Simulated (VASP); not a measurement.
# BeGa3 in VASP: further runs

The runs below take BeGa3 through single point, relaxation of cell and atoms, with PBE.

Program: VASP 6.6.1. These are calculated values, not measurements. Logs are shortened: lines on timing, memory, paths and dates and some standing lists are left out, and cuts for length are marked.

### 1 The cell of the first run

The structure is cubic, space group Pm-3m (No. 221). Conventional cell: a = 4.020 Å, b = 4.020 Å, c = 4.020 Å, α = 90.00°, β = 90.00°, γ = 90.00°. Within 3.7 Å of Be (site symmetry m-3m) lie 12 Ga at 2.84 Å. Within 3.7 Å of Ga (site symmetry 4/mmm) lie 4 Be at 2.84 Å and 8 Ga at 2.84 Å.

### 2 Single point, PBE

INCAR

```
SYSTEM = BeGa3
  ALGO = Fast
  EDIFF = 1E-7
  ENCUT = 520
  GGA = PE
  ISIF = 2
  ISMEAR = 0
  LASPH = .TRUE.
  LCHARG = .FALSE.
  LREAL = .FALSE.
  LWAVE = .FALSE.
  NBANDS = 28
  NELM = 60
  PREC = Accurate
  SIGMA = 0.1
```

KPOINTS

```
k-points
0
G
  4 4 4
  0 0 0
```

POSCAR

```
BeGa3
1.0
    4.0200974464      0.0000000000      0.0000000000
    0.0000000000      4.0200974464      0.0000000000
    0.0000000000      0.0000000000      4.0200974464
Be Ga
1 3
Direct
    0.0000000000      0.0000000000      0.0000000000
    0.0000000000      0.5000000000      0.5000000000
    0.5000000000      0.0000000000      0.5000000000
    0.5000000000      0.5000000000      0.0000000000
```

Potentials or basis: VASP PAW PBE potentials, release 64 (Be, Ga_d).

On the command line:

```
$ cat potpaw_PBE.64/Be/POTCAR potpaw_PBE.64/Ga_d/POTCAR > POTCAR
$ mpirun -np 1 vasp_std > vasp.out
```

OUTCAR:

```text
SYSTEM = BeGa3
   EDIFF = 1E-7
   ENCUT = 520
   GGA = PE
   ISIF = 2
   ISMEAR = 0
   LASPH = .TRUE.
   LREAL = .FALSE.
   NELM = 60
   PREC = Accurate

 ion  position               nearest neighbor table
   1  0.000  0.000  0.000-
   2  0.000  0.500  0.500-   3 2.84   4 2.84   4 2.84   3 2.84   3 2.84   4 2.84   4 2.84   3 2.84

   3  0.500  0.000  0.500-   2 2.84   4 2.84   4 2.84   2 2.84   4 2.84   4 2.84   2 2.84   2 2.84

   4  0.500  0.500  0.000-   2 2.84   3 2.84   2 2.84   3 2.84   3 2.84   3 2.84   2 2.84   2 2.84

  LATTYP: Found a simple cubic cell.
 ALAT       =     4.0200974464

  Lattice vectors:

 A1 = (   4.0200974464,   0.0000000000,   0.0000000000)
 A2 = (   0.0000000000,   4.0200974464,   0.0000000000)
 A3 = (   0.0000000000,   0.0000000000,   4.0200974464)

Analysis of symmetry for initial positions (statically):
=====================================================================
 Subroutine PRICEL returns:
 Original cell was already a primitive cell.

 Routine SETGRP: Setting up the symmetry group for a
 simple cubic supercell.

 Subroutine GETGRP returns: Found 48 space group operations
 (whereof 48 operations were pure point group operations)
 out of a pool of 48 trial point group operations.

The static configuration has the point symmetry O_h .

Analysis of symmetry for dynamics (positions and initial velocities):
=====================================================================
 Subroutine PRICEL returns:
 Original cell was already a primitive cell.

 Routine SETGRP: Setting up the symmetry group for a
 simple cubic supercell.

 Subroutine GETGRP returns: Found 48 space group operations
 (whereof 48 operations were pure point group operations)
 out of a pool of 48 trial point group operations.

The dynamic configuration has the point symmetry O_h .

 Subroutine INISYM returns: Found 48 space group operations
 (whereof 48 operations are pure point group operations),
 and found     1 'primitive' translations

----------------------------------------------------------------------------------------

                                     Primitive cell

  volume of cell :      64.9695

  direct lattice vectors                    reciprocal lattice vectors
     4.020097446  0.000000000  0.000000000     0.248750189  0.000000000  0.000000000
     0.000000000  4.020097446  0.000000000     0.000000000  0.248750189  0.000000000
     0.000000000  0.000000000  4.020097446     0.000000000  0.000000000  0.248750189

  length of vectors
     4.020097446  4.020097446  4.020097446     0.248750189  0.248750189  0.248750189

  position of ions in fractional coordinates (direct lattice)
     0.000000000  0.000000000  0.000000000
     0.000000000  0.500000000  0.500000000
     0.500000000  0.000000000  0.500000000
     0.500000000  0.500000000  0.000000000

  ion indices of the primitive-cell ions
   primitive index   ion index
                 1           1
                 2           2
                 3           3
                 4           4

----------------------------------------------------------------------------------------

 KPOINTS: k-points

Automatic generation of k-mesh.
 Grid dimensions read from file:
 generate k-points for:    4    4    4

 Generating k-lattice:

  Cartesian coordinates                     Fractional coordinates (reciprocal lattice)
     0.062187547  0.000000000  0.000000000     0.250000000  0.000000000  0.000000000
     0.000000000  0.062187547  0.000000000     0.000000000  0.250000000  0.000000000
     0.000000000  0.000000000  0.062187547     0.000000000  0.000000000  0.250000000

  Length of vectors
     0.062187547  0.062187547  0.062187547

  Shift w.r.t. Gamma in fractional coordinates (k-lattice)
     0.000000000  0.000000000  0.000000000

 Subroutine IBZKPT returns following result:
 ===========================================

 Found     10 irreducible k-points:

 Following reciprocal coordinates:
            Coordinates               Weight
  0.000000  0.000000  0.000000      1.000000
  0.250000  0.000000  0.000000      6.000000
  0.500000  0.000000  0.000000      3.000000
  0.250000  0.250000  0.000000     12.000000
  0.500000  0.250000  0.000000     12.000000
  0.500000  0.500000  0.000000      3.000000
  0.250000  0.250000  0.250000      8.000000
  0.500000  0.250000  0.250000     12.000000
  0.500000  0.500000  0.250000      6.000000
  0.500000  0.500000  0.500000      1.000000
   k-points           NKPTS =     10   k-points in BZ     NKDIM =     10   number of bands    NBANDS=     28
   number of dos      NEDOS =    301   number of ions     NIONS =      4
   total plane-waves  NPLWV =  27000
   dimension x,y,z NGX =    30 NGY =   30 NGZ =   30
   dimension x,y,z NGXF=    60 NGYF=   60 NGZF=   60
   ions per type =               1   3
   NGX,Y,Z   is equivalent  to a cutoff of  12.41, 12.41, 12.41 a.u.
   NGXF,Y,Z  is equivalent  to a cutoff of  24.81, 24.81, 24.81 a.u.
 SYSTEM =  BeGa3
   PREC   = accura    normal or accurate (medium, high low for compatibility)
   ISTART =      0    job   : 0-new  1-cont  2-samecut
   ICHARG =      2    charge: 1-file 2-atom 10-const
   ISPIN  =      1    spin polarized calculation?
   LNONCOLLINEAR =      F non collinear calculations
   LSORBIT =      F    spin-orbit coupling
   LASPH  =      T    aspherical Exc in radial PAW
   ENCUT  =  520.0 eV  38.22 Ry    6.18 a.u.   7.47  7.47  7.47*2*pi/ulx,y,z
   NELM   =     60;   NELMIN=  2; NELMDL= -5     # of ELM steps
   EDIFF  = 0.1E-06   stopping-criterion for ELM
   LREAL  =      F    real-space projection
   EDIFFG = 0.1E-05   stopping-criterion for IOM
   NSW    =      0    number of steps for IOM
   IBRION =     -1    ionic relax: 0-MD 1-quasi-New 2-CG
   NFREE  =      0    steps in history (QN), initial steepest desc. (CG)
   ISIF   =      2    stress and relaxation
   ISYM   =      2    0-nonsym 1-usesym 2-fastsym
   POTIM  = 0.5000    time-step for ionic-motion
   TEBEG  =    0.0;   TEEND  =   0.0 temperature during run
   PSTRESS=    0.0 pullay stress
   NELECT =      41.0000    total number of electrons
   NUPDOWN=      -1.0000    fix difference up-down
   EMIN   =  10.00;   EMAX   =-10.00  energy-range for DOS
   EFERMI =   0.00;   METHOD = LEGACY
   ISMEAR =     0;   SIGMA  =   0.10  broadening in eV -4-tet -1-fermi 0-gaus
   EFERMI_NEDOS =   21; number of points for ismear=-14 and -15
   IALGO  =     68    algorithm
   IMIX   =      4    mixing-type and parameters
     AMIX     =   0.40;   BMIX     =  1.00
     AMIX_MAG =   1.60;   BMIX_MAG =  1.00
  volume/ion in A,a.u.               =      16.24       109.61
  Fermi-wavevector in a.u.,A,eV,Ry     =   1.404213  2.653577 26.828145  1.971813
  Thomas-Fermi vector in A             =   2.526797
   LORBIT       =      0    0 simple, 1 ext, 2 COOP (PROOUT), +10 PAW based schemes
   GGA     = PE    functional components
   LHFCALC =     F    Hartree Fock is set to
   AEXX    =    0.0000 exact exchange contribution
   IVDW    =     0    specifies the selected vdW correction
   LEPSILON=     F    determine dielectric tensor
   LRPA    =     F    only Hartree local field effects (RPA)
 non-spin polarized calculation
 RMM-DIIS sequential band-by-band and
 Gauss-broadening in eV      SIGMA  =   0.10
  energy-cutoff  :      520.00
  volume of cell :       64.97
 maximum number of plane-waves:      1763
 NGX is ok and might be reduce to    30

 number of electron      41.0000013 magnetization

 Free energy of the ion-electron system (eV)
  ---------------------------------------------------
  ext. energy  EPLUGINS =         0.00000000
  ---------------------------------------------------
  free energy    TOTEN  =       -11.17949950 eV

  energy without entropy =      -11.16424283  energy(sigma->0) =      -11.17187117

 E-fermi :   5.8872     XC(G=0): -10.9767

 val. band max:        5.7693045738   @ k =   0.5000   0.5000   0.2500
 cond. band min:       5.8928008112   @ k =   0.2500   0.0000   0.0000
 fundamental gap:      0.1234962373
 Fermi energy:         5.8871859381

 k-point     1 :       0.0000    0.0000    0.0000
  band No.  band energies     occupation
      1      -9.3312      2.00000
      2      -9.2834      2.00000
      3      -9.2834      2.00000
      4      -9.2834      2.00000
      5      -9.1267      2.00000
      6      -9.1267      2.00000
[... 20 lines left out ...]
     27      11.8225      0.00000
     28      11.8226      0.00000

 k-point     2 :       0.2500    0.0000    0.0000
  band No.  band energies     occupation
      1      -9.2747      2.00000
      2      -9.2714      2.00000
      3      -9.2223      2.00000
      4      -9.2223      2.00000
      5      -9.1158      2.00000
      6      -9.0798      2.00000
[... 20 lines left out ...]
     27      12.0205      0.00000
     28      12.0205      0.00000

 k-point     3 :       0.5000    0.0000    0.0000
  band No.  band energies     occupation
      1      -9.2583      2.00000
      2      -9.1977      2.00000
      3      -9.0934      2.00000
      4      -9.0874      2.00000
      5      -9.0874      2.00000
      6      -9.0399      2.00000
[... 20 lines left out ...]
     27      13.5453      0.00000
     28      13.9664      0.00000

 k-point     4 :       0.2500    0.2500    0.0000
  band No.  band energies     occupation
      1      -9.2384      2.00000
      2      -9.2329      2.00000
      3      -9.1900      2.00000
      4      -9.1808      2.00000
      5      -9.0913      2.00000
      6      -9.0494      2.00000
[... 144 lines left out ...]
     27      12.4009      0.00000
     28      14.5121      0.00000

 k-point     9 :       0.5000    0.5000    0.2500
  band No.  band energies     occupation
      1      -9.1792      2.00000
      2      -9.1792      2.00000
      3      -9.1787      2.00000
      4      -9.1421      2.00000
      5      -9.0993      2.00000
      6      -9.0993      2.00000
[... 20 lines left out ...]
     27      13.3437      0.00000
     28      15.6600      0.00000

 k-point    10 :       0.5000    0.5000    0.5000
  band No.  band energies     occupation
      1      -9.2123      2.00000
      2      -9.2123      2.00000
      3      -9.2123      2.00000
      4      -9.1822      2.00000
      5      -9.1118      2.00000
      6      -9.1118      2.00000
[... 20 lines left out ...]
     27      17.2198      0.00000
     28      17.6352      0.00000

------------------------ aborting loop because EDIFF is reached ----------------------------------------

  FORCE on cell =-STRESS in cart. coord.  units (eV):
  Direction    XX          YY          ZZ          XY          YZ          ZX
  --------------------------------------------------------------------------------------
  -------------------------------------------------------------------------------------
  Total        0.0922699      0.0922699      0.0922699      0.0000000     -0.0000000      0.0000000
  in kB        2.2754156      2.2754156      2.2754156      0.0000000     -0.0000000      0.0000000
  external PRESSURE =       2.2754156 kB  Pullay stress =       0.0000000 kB

 VOLUME and BASIS-vectors are now :
 -----------------------------------------------------------------------------
  energy-cutoff  :      520.00
  volume of cell :       64.97
      direct lattice vectors                 reciprocal lattice vectors
     4.020097446  0.000000000  0.000000000     0.248750189  0.000000000  0.000000000
     0.000000000  4.020097446  0.000000000     0.000000000  0.248750189  0.000000000
     0.000000000  0.000000000  4.020097446     0.000000000  0.000000000  0.248750189

 POSITION                                       TOTAL-FORCE (eV/Angst)
 -----------------------------------------------------------------------------------
      0.00000      0.00000      0.00000         0.000000      0.000000      0.000000
      0.00000      2.01005      2.01005         0.000000      0.000000      0.000000
      2.01005      0.00000      2.01005         0.000000      0.000000      0.000000
      2.01005      2.01005      0.00000         0.000000      0.000000      0.000000
 -----------------------------------------------------------------------------------
    total drift:                                0.000000      0.000000     -0.000000

  FREE ENERGIE OF THE ION-ELECTRON SYSTEM (eV)
  ---------------------------------------------------
  free  energy   TOTEN  =       -11.1794995012 eV

  energy  without entropy=      -11.1642428333  energy(sigma->0) =      -11.17187117
```

Wall time 9.7 s (1 thread of Intel Xeon 6975P-C (Granite Rapids), shared host); peak memory 0.16 GiB.

Results:

| Item | Value |
| --- | --- |
| Free energy | -11.1795 eV |
| Pressure | 0.2 GPa |
| Band gap on the k mesh | zero (an odd number of electrons rules out a gap without spin polarisation) |

Levels at points of the mesh, in eV from the Fermi level:
```csv
k point,band 16,band 17,band 18,band 19,band 20,band 21,band 22,band 23,band 24,band 25
"(0.00, 0.00, 0.00)",-11.34,-2.60,-2.60,-2.60,-1.79,-1.79,0.27,5.09,5.09,5.09
"(0.50, 0.00, 0.00)",-9.47,-8.49,-0.60,-0.20,-0.20,0.10,0.10,1.18,1.57,1.78
"(0.50, 0.50, 0.00)",-7.28,-6.87,-6.87,-5.19,2.30,2.34,2.47,2.47,2.51,2.66
"(0.50, 0.50, 0.50)",-4.90,-4.90,-4.90,-4.67,-4.03,-4.03,-4.03,-1.76,9.35,9.35
```

Caveat: the k points lie up to 0.39 Å⁻¹ apart, too coarse for converged energies and pressures of a metal.

### 3 Relaxation of cell and atoms, PBE

This run uses another cell than the first one, of 14.74 Å³/atom.

INCAR

```
SYSTEM = BeGa3
PREC = Accurate
ENCUT = 600
EDIFF = 1E-6
ISMEAR = 0
SIGMA = 0.1
LREAL = .False.
LASPH = .True.
NELM = 60
ALGO = Normal
ISIF = 3
LWAVE = .False.
LCHARG = .False.
GGA = PE
IBRION = 2
NSW = 90
EDIFFG = -0.04
```

KPOINTS

```
regular mesh
0
Gamma
  4 4 4
  0 0 0
```

POSCAR

```
BeGa3
1.0
    3.8916876496      0.0000000000      0.0000000000
    0.0000000000      3.8916876496      0.0000000000
    0.0000000000      0.0000000000      3.8916876496
Be Ga
1 3
Direct
    0.0000000000      0.0000000000      0.0000000000
    0.0000000000      0.5000000000      0.5000000000
    0.5000000000      0.0000000000      0.5000000000
    0.5000000000      0.5000000000      0.0000000000
```

Potentials or basis: VASP PAW PBE potentials, release 64 (Be, Ga_d).

On the command line:

```
$ cat potpaw_PBE.64/Be/POTCAR potpaw_PBE.64/Ga_d/POTCAR > POTCAR
$ mpirun -np 1 vasp_std > vasp.out
```

Run time: 17 s. Hardware: 1 thread of Intel Xeon 6975P-C (Granite Rapids), shared host; peak memory 0.18 GiB.

It converged, with:

```yaml
Free_energy: -11.1778 eV
Relaxed_volume: 16.36 Å³/atom
Relaxed_cell: a = 4.029 Å, b = 4.029 Å, c = 4.029 Å, α = 90.00°, β = 90.00°, γ = 90.00°
Space_group_after_relaxing_to_0.1_Å: Pm-3m (No. 221)
Energy_gained_by_relaxing: 28.9 meV/atom
Ionic_steps: 3
Pressure_after_relaxing: -0.1 GPa
Band_gap_on_the_k_mesh: zero (an odd number of electrons rules out a gap without spin polarisation)
```

The path:
```
step  energy change (eV)  largest force (eV/Å)  pressure (GPa)  volume (Å³)
   1              0.0000                0.0000            6.52        58.94
   2             -0.1132                0.0000            0.87        64.20
   3             -0.1158                0.0000           -0.12        65.42
```

Final structure:
```xyz
4
Lattice="4.0295 0.0000 0.0000 0.0000 4.0295 0.0000 0.0000 0.0000 4.0295" Properties=species:S:1:pos:R:3 pbc="T T T"
Be    0.0000    0.0000    0.0000
Ga    0.0000    2.0147    2.0147
Ga    2.0147    0.0000    2.0147
Ga    2.0147    2.0147    0.0000
```

Levels at points of the mesh, in eV from the Fermi level:
```
           k point  band 19  band 20  band 21  band 22  band 23  band 24
(0.00, 0.00, 0.00)    -2.57    -1.80    -1.80     0.27     5.07     5.07
(0.50, 0.00, 0.00)    -0.19    -0.19     0.11     0.11     1.15     1.58
(0.50, 0.50, 0.00)    -5.16     2.30     2.34     2.47     2.47     2.49
(0.50, 0.50, 0.50)    -4.63    -3.99    -3.99    -3.99    -1.75     9.30
```

Caveat: the k points lie up to 0.39 Å⁻¹ apart in the final cell, too coarse for converged energies and pressures of a metal.

(Continued in part 2 of 2.)

The gap in the log of VASP goes by the Fermi energy; the results here count the filled bands.